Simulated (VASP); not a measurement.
Set up this calculation in VASP 6.6.1, as the native input.

| Item | Value |
| --- | --- |
| Task | single point |
| Functional | PBE exchange alone |
| Potentials or basis | VASP PAW PBE potentials, release 64 (Mn_pv, S) |
| Cutoff | 520 eV |
| k mesh | 9 × 9 × 9 |
| Occupations | fermi-dirac, width 0.05 eV |
| Spin | collinear spin, ferromagnetic start |
| Starting moments | [4.0, 0.0] μB |
| Dipole correction | no |
| Further INCAR settings | ALGO = Normal; EDIFF = 1e-06; NBANDS = 20 |

The structure of MnS lies in POSCAR:

```
MnS
1.0
    0.0000000000      2.6217488470      2.6217488470
    2.6217488470      0.0000000000      2.6217488470
    2.6217488470      2.6217488470      0.0000000000
Mn S
1 1
Direct
    0.0000000000      0.0000000000      0.0000000000
    0.5000000000      0.5000000000      0.5000000000
```

These files were run (other wordings do the same):

INCAR

```
SYSTEM = MnS
PREC = Accurate
ENCUT = 520
EDIFF = 1E-6
ISMEAR = -1
SIGMA = 0.05
LREAL = .False.
LASPH = .True.
NELM = 150
ALGO = Normal
ISIF = 2
LWAVE = .False.
LCHARG = .True.
ISPIN = 2
MAGMOM = 4 0
LORBIT = 11
LMAXMIX = 4
GGA = PE
ALDAC = 0.0
AGGAC = 0.0
LELF = .True.
LVHAR = .True.
NBANDS = 20
```

KPOINTS

```
regular mesh
0
Gamma
  9 9 9
  0 0 0
```

Potentials or basis: VASP PAW PBE potentials, release 64 (Mn_pv, S).

Run with:

```sh
$ cat potpaw_PBE.64/Mn_pv/POTCAR potpaw_PBE.64/S/POTCAR > POTCAR
$ mpirun -np 1 vasp_std > vasp.out
```

Results of the run:

The pressure is 11.0 GPa and the net moment is 4.89 μB per cell. The site moments are Mn +4.41; S +0.10 μB. The valence electrons inside the program's atomic spheres are Mn 11.30; S 3.78.

Caveat: the cell stands under pressure; a cell with one magnetic atom can't hold antiferromagnetic order, which such compounds often take.

It took 91 s on 1 thread of Oxide Virtual Turin-like Processor, with other jobs on the host, peak memory 0.15 GiB.
